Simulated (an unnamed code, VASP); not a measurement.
Given: the input of a run of the unnamed code on RbCl.

The input input.yaml:

```yaml
crystal:
  lattice:
    - [0.0, 3.3382123806, 3.3382123806]
    - [3.3382123806, 0.0, 3.3382123806]
    - [3.3382123806, 3.3382123806, 0.0]
  atoms:
    - { symbol: Rb, position: [0.0, 0.0, 0.0] }
    - { symbol: Cl, position: [0.5, 0.5, 0.5] }
kpoints:
  mp_grid: { grid: [7, 7, 7] }
scf:
  occupations: { method: fermi_dirac, width: 0.05 }
hamiltonian:
  xc: pbesol
  pseudopotentials: { kind: all_electron, lapw: { basis_error: 0.0005 } }
output:
  forces: true
  stress: true
  eigenvalues: true
```

Potentials or basis: all-electron LAPW, scalar-relativistic.

Run with:

```sh
$ dft run input.yaml --threads 1 --pin off --max-ram 3072MiB --backend cpu --events-out ev --progress --plain --runs-dir out
```

**Question.** Set up the same calculation for VASP 6.6.1. Potentials there: VASP PAW PBE potentials, release 64 (Rb_sv, Cl).

**Answer.** As run (the cutoff follows the program's own potentials):

The input INCAR:

```
ALGO = Normal
EDIFF = 1E-6
ENCUT = 500
GGA = PS
GGA_COMPAT = False
ISIF = 2
ISMEAR = -1
LASPH = True
LCHARG = False
LREAL = False
LWAVE = False
NBANDS = 15
NELM = 120
PREC = Accurate
SIGMA = 0.05
```

KPOINTS

```
k-points
0
Gamma
  7 7 7
```

POSCAR

```
RbCl
1.0
    0.0000000000      3.3382123806      3.3382123806
    3.3382123806      0.0000000000      3.3382123806
    3.3382123806      3.3382123806      0.0000000000
Rb Cl
1 1
Direct
    0.0000000000      0.0000000000      0.0000000000
    0.5000000000      0.5000000000      0.5000000000
```

Potentials or basis: VASP PAW PBE potentials, release 64 (Rb_sv, Cl).

Command:

```console
$ cat potpaw_PBE.64/Rb_sv/POTCAR potpaw_PBE.64/Cl/POTCAR > POTCAR
$ mpirun -np 1 vasp_std > vasp.out
```

Both were run:

|  | VASP | unnamed code | unnamed code less VASP |
| --- | --- | --- | --- |
| gap on the k mesh at the Fermi level (eV) | 4.72 | 4.73 | +0.003 |
| least direct gap on the mesh (eV) | 4.72 | 4.73 | +0.003 |
| pressure (GPa) | -0.9 | -0.9 | 0.00 |

VASP's potentials were made for PBE, not for PBEsol. The unnamed code ran all-electron here, and VASP with PAW potentials.

How long it took:

- unnamed code: 4.3 s of wall time on 1 thread of an Arm Neoverse V2, started by `dft run input.yaml --threads 1 --pin off --max-ram 3072MiB --backend cpu --events-out ev --progress --plain --runs-dir out`.

Each time is that of a single run on a shared host, so it is rough. A run may also have computed things that aren't shown. The unnamed code was a development build.
